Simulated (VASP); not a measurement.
# SrB (P4/nmm) in VASP: further runs, part 2 of 2

VASP 6.6.1.

## Step 3: Relaxation of cell and atoms, PBE

INCAR

```
PREC = Accurate
ENCUT = 600
EDIFF = 1E-7
ISMEAR = 0
SIGMA = 0.1
LREAL = False
LASPH = True
NELM = 60
ALGO = Normal
ISIF = 3
LWAVE = False
LCHARG = False
GGA = PE
IBRION = 2
NSW = 90
EDIFFG = -0.04
```

KPOINTS

```
Automatic mesh
0
Gamma
  4 4 4
```

POSCAR

```
SrB
1.0
    3.8461404900      0.0000000000      0.0000000000
    0.0000000000      3.8461404900      0.0000000000
    0.0000000000      0.0000000000      4.9284890800
Sr B
2 2
Direct
    0.0000000000      0.5000000000      0.2353738500
    0.5000000000      0.0000000000      0.7646261500
    0.5000000000      0.5000000000      0.0000000000
    0.0000000000      0.0000000000      0.0000000000
```

Potentials or basis: VASP PAW PBE potentials, release 64 (Sr_sv, B).

Launch:

```
> cat potpaw_PBE.64/Sr_sv/POTCAR potpaw_PBE.64/B/POTCAR > POTCAR
> mpirun -np 1 vasp_std > vasp.out
```

OUTCAR:

```text
PREC = Accurate
   ENCUT = 600
   EDIFF = 1E-7
   ISMEAR = 0
   LREAL = False
   LASPH = True
   NELM = 60
   ISIF = 3
   GGA = PE
   IBRION = 2
   NSW = 90
   EDIFFG = -0.04

 ion  position               nearest neighbor table
   1  0.000  0.500  0.235-   3 2.25   4 2.25   4 2.25   3 2.25   2 3.57   2 3.57   2 3.57   2 3.57
                             2 3.77   2 3.77   2 3.77   2 3.77
   2  0.500  0.000  0.765-   3 2.25   4 2.25   3 2.25   4 2.25   1 3.57   1 3.57   1 3.57   1 3.57
                             1 3.77   1 3.77   1 3.77   1 3.77
   3  0.500  0.500  0.000-   1 2.25   2 2.25   2 2.25   1 2.25
   4  0.000  0.000  0.000-   1 2.25   2 2.25   1 2.25   2 2.25

  LATTYP: Found a simple tetragonal cell.
 ALAT       =     3.8461404900
 C/A-ratio  =     1.2814116106

  Lattice vectors:

 A1 = (   3.8461404900,   0.0000000000,   0.0000000000)
 A2 = (   0.0000000000,   3.8461404900,   0.0000000000)
 A3 = (   0.0000000000,   0.0000000000,   4.9284890800)

Analysis of symmetry for initial positions (statically):
=====================================================================
 Subroutine PRICEL returns:
 Original cell was already a primitive cell.

 Routine SETGRP: Setting up the symmetry group for a
 simple tetragonal supercell.

 Subroutine GETGRP returns: Found 16 space group operations
 (whereof  8 operations were pure point group operations)
 out of a pool of 16 trial point group operations.

The static configuration has the point symmetry D_2d.
 The point group associated with its full space group is D_4h.

Analysis of symmetry for dynamics (positions and initial velocities):
=====================================================================
 Subroutine PRICEL returns:
 Original cell was already a primitive cell.

 Routine SETGRP: Setting up the symmetry group for a
 simple tetragonal supercell.

 Subroutine GETGRP returns: Found 16 space group operations
 (whereof  8 operations were pure point group operations)
[... 136 lines left out ...]
 maximum number of plane-waves:      2467
 NGX is ok and might be reduce to    32

--------------------------------------- Ionic step        1  -------------------------------------------

 number of electron      26.0000000 magnetization

 Free energy of the ion-electron system (eV)
  ---------------------------------------------------
  ext. energy  EPLUGINS =         0.00000000
  ---------------------------------------------------
  free energy    TOTEN  =        -6.51455102 eV

  energy without entropy =       -6.49163345  energy(sigma->0) =       -6.50309223

------------------------ aborting loop because EDIFF is reached ----------------------------------------

  FORCE on cell =-STRESS in cart. coord.  units (eV):
  Direction    XX          YY          ZZ          XY          YZ          ZX
  --------------------------------------------------------------------------------------
  -------------------------------------------------------------------------------------
  Total       18.7935577     18.7935577     17.2028314      0.0000000      0.0000000      0.0000000
  in kB      413.0051781    413.0051781    378.0475502      0.0000000      0.0000000      0.0000000
  external PRESSURE =     401.3526355 kB  Pullay stress =       0.0000000 kB
[... 95 lines left out ...]
  FREE ENERGIE OF THE ION-ELECTRON SYSTEM (eV)
  ---------------------------------------------------
  free  energy   TOTEN  =       -11.2001972915 eV

  energy  without entropy=      -11.1695706120  energy(sigma->0) =      -11.18488395

 E-fermi :   2.2708     XC(G=0):  -9.1476

 val. band max:        2.1025644730   @ k =   0.5000   0.0000   0.2500
 cond. band min:       2.2742761927   @ k =   0.5000   0.2500   0.2500
 fundamental gap:      0.1717117197
 Fermi energy:         2.2707839072

 k-point     1 :       0.0000    0.0000    0.0000
  band No.  band energies     occupation
      1     -32.4376      2.00000
      2     -32.3685      2.00000
      3     -14.6937      2.00000
      4     -14.6937      2.00000
      5     -14.3055      2.00000
      6     -14.3055      2.00000
[... 337 lines left out ...]
      4     -14.7145      2.00000
      5     -14.6588      2.00000
      6     -14.6588      2.00000
[... 9 lines left out ...]
     16       4.4069      0.00000
     17       4.6702      0.00000

[... ionic steps 4 to 23 ...]

--------------------------------------- Ionic step       24  -------------------------------------------

 number of electron      25.9999998 magnetization

------------------------ aborting loop because EDIFF is reached ----------------------------------------
[... 71 lines left out ...]
--------------------------------------- Ionic step       26  -------------------------------------------

 number of electron      25.9999998 magnetization

 Free energy of the ion-electron system (eV)
  ---------------------------------------------------
  ext. energy  EPLUGINS =         0.00000000
  ---------------------------------------------------
  free energy    TOTEN  =       -12.90219758 eV

  energy without entropy =      -12.88755701  energy(sigma->0) =      -12.89487729

 E-fermi :   2.7832     XC(G=0):  -9.5599

 val. band max:        2.7587635182   @ k =   0.5000   0.2500   0.2500
 cond. band min:       2.9679631060   @ k =   0.2500   0.2500   0.2500
 fundamental gap:      0.2091995878
 Fermi energy:         2.7832114772

 k-point     1 :       0.0000    0.0000    0.0000
  band No.  band energies     occupation
      1     -31.8958      2.00000
      2     -31.7562      2.00000
      3     -14.2945      2.00000
      4     -14.2945      2.00000
      5     -13.6830      2.00000
      6     -13.6257      2.00000
[... 380 lines left out ...]
  FREE ENERGIE OF THE ION-ELECTRON SYSTEM (eV)
  ---------------------------------------------------
  free  energy   TOTEN  =       -12.9021975761 eV

  energy  without entropy=      -12.8875570071  energy(sigma->0) =      -12.89487729

 reached required accuracy - stopping structural energy minimisation
```

CONTCAR:

```text
SrB
   1.00000000000000
     4.8850957286628889    0.0000000000000000    0.0000000000000000
     0.0000000000000000    4.8850957286628889   -0.0000000000000000
     0.0000000000000000    0.0000000000000000    3.5658630163303418
  Sr              B
     2     2
Direct
     0.0000000000000000    0.5000000000000000    0.4910965388091953
     0.5000000000000000    0.0000000000000000    0.5089034611908041
     0.5000000000000000    0.5000000000000000    0.0000000000000000
     0.0000000000000000    0.0000000000000000    0.0000000000000000

  0.00000000E+00  0.00000000E+00  0.00000000E+00
  0.00000000E+00  0.00000000E+00  0.00000000E+00
  0.00000000E+00  0.00000000E+00  0.00000000E+00
  0.00000000E+00  0.00000000E+00  0.00000000E+00
```

It took 3.8 min on 1 thread of Intel Xeon 6975P-C (Granite Rapids), shared host; peak memory 0.22 GiB.

Results:

```
Free energy                           : -12.9022 eV
Relaxed volume                        : 21.27 Å³/atom
Relaxed cell                          : a = 4.885 Å, b = 4.885 Å, c = 3.566 Å, α = 90.00°, β = 90.00°, γ = 90.00°
Space group after relaxing (to 0.1 Å) : P4/nmm (No. 129)
Energy gained by relaxing             : 1596.9 meV/atom
Ionic steps                           : 26
Pressure after relaxing               : 0.1 GPa
Largest force after relaxing          : 0.032 eV/Å
Band gap on the k mesh                : zero (bands 13 and 14 overlap by 3.47 eV)
```

Forces in eV/Å, atoms in the order of the input:
```
Sr   0.000  0.000  0.032
Sr   0.000  0.000 -0.032
B    0.000  0.000  0.000
B    0.000  0.000  0.000
```

Stress tensor (GPa, compression positive):
```
0.18 0.00 0.00
0.00 0.18 0.00
0.00 0.00 0.09
```

The path:
```
step  energy change (eV)  largest force (eV/Å)  pressure (GPa)  volume (Å³)
   1              0.0000                7.5666           40.14        72.91
   2             -4.1619                0.9590           -4.59       132.46
   3             -4.6856                0.0870            0.21       108.62
   4             -4.6866                0.0018           -0.23       109.87
   5             -4.7359                0.0594           -0.31       109.73
   6             -4.9068                0.2982           -0.50       108.96
   7             -5.2739                0.8110           -0.55       105.76
   8             -5.2474                1.3836            1.97        92.05
   9             -5.5151                1.2175            0.20       100.32
  10             -5.5148                1.2743            0.45        98.96
  11             -5.5455                1.2049           -0.01        99.10
  12             -5.5659                1.0796           -0.73        99.23
  13             -5.6229                1.0461           -0.82        98.69
  14             -5.7854                0.9340           -1.07        97.05
  15             -6.0600                0.6709           -1.40        93.79
  16             -6.3184                0.1524           -0.58        87.34
  17             -6.3206                0.1159           -0.35        86.68
  18             -6.3652                0.1239            0.56        84.66
  19             -6.3714                0.1196            1.12        83.61
  20             -6.3788                0.0690           -0.51        86.38
  21             -6.3811                0.0850            0.00        85.46
  22             -6.3845                0.0636           -0.20        85.80
  23             -6.3849                0.0541           -0.29        85.96
  24             -6.3863                0.0433            0.17        85.08
  25             -6.3863                0.0437            0.16        85.11
  26             -6.3876                0.0321            0.15        85.10
```

Final structure:
```cif
data_structure
_symmetry_space_group_name_H-M 'P 1'
_symmetry_Int_Tables_number 1
_cell_length_a 4.8851
_cell_length_b 4.8851
_cell_length_c 3.5659
_cell_angle_alpha 90.000
_cell_angle_beta 90.000
_cell_angle_gamma 90.000
_cell_volume 85.10
loop_
_atom_site_label
_atom_site_type_symbol
_atom_site_fract_x
_atom_site_fract_y
_atom_site_fract_z
_atom_site_occupancy
Sr1 Sr 0.00000 0.50000 0.49110 1
Sr2 Sr 0.50000 0.00000 0.50890 1
B1 B 0.50000 0.50000 0.00000 1
B2 B 0.00000 0.00000 0.00000 1
```

Caveat: the k points lie up to 0.44 Å⁻¹ apart in the final cell, too coarse for converged energies and pressures of a metal; the volume moved by over 15 % at a fixed basis, so the end points are rough.

The gap in the log of VASP goes by the Fermi energy; the results here count the filled bands.